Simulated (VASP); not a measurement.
Set up this calculation in VASP 6.6.1, as the native input.

```
Task                   : single point
Functional             : PBEsol
Potentials or basis    : VASP PAW PBE potentials, release 64 (Ti_sv, C)
Cutoff                 : 600 eV
k mesh                 : 6 × 6 × 6
Occupations            : gaussian, width 0.05 eV
Spin                   : no spin polarisation
Dipole correction      : no
Further INCAR settings : ALGO = Normal; EDIFF = 1e-06; NBANDS = 15
```

The structure of TiC lies in POSCAR:

```
TiC
1.0
    0.0000000000      2.2100000000      2.2100000000
    2.2100000000      0.0000000000      2.2100000000
    2.2100000000      2.2100000000      0.0000000000
Ti C
1 1
Direct
    0.0000000000      0.0000000000      0.0000000000
    0.5000000000      0.5000000000      0.5000000000
```

These files were run (other wordings do the same):

INCAR

```
PREC     = Accurate       # precision mode
ENCUT    = 600            # plane-wave cutoff, eV
EDIFF    = 1E-6           # SCF threshold, eV
ISMEAR   = 0              # smearing method
SIGMA    = 0.05           # smearing width, eV
LREAL    = False          # projectors in reciprocal space
LASPH    = True           # aspherical terms in the spheres
NELM     = 120            # most SCF steps
ALGO     = Normal         # electronic algorithm
ISIF     = 2              # what is computed and relaxed
LWAVE    = False          # write WAVECAR
LCHARG   = False          # write CHGCAR
GGA      = PS             # functional
NBANDS   = 15             # bands
GGA_COMPAT= False
```

KPOINTS

```
Automatic mesh
0
Gamma
  6 6 6
```

Potentials or basis: VASP PAW PBE potentials, release 64 (Ti_sv, C).

Run with:

```bash
$ cat potpaw_PBE.64/Ti_sv/POTCAR potpaw_PBE.64/C/POTCAR > POTCAR
$ mpirun -np 1 vasp_std > vasp.out
```

It gave:

```yaml
Pressure: -19.6 GPa
Band_gap_on_the_k_mesh: zero (bands 8 and 9 overlap by 0.98 eV)
```

Caveat: the k points lie up to 0.41 Å⁻¹ apart, too coarse for converged energies and pressures of a metal; the PAW data sets were made with another functional, which shifts forces and pressure a little.

It took 13 s on 1 thread of Intel Xeon 8481C, on a shared host, peak memory 0.16 GiB.
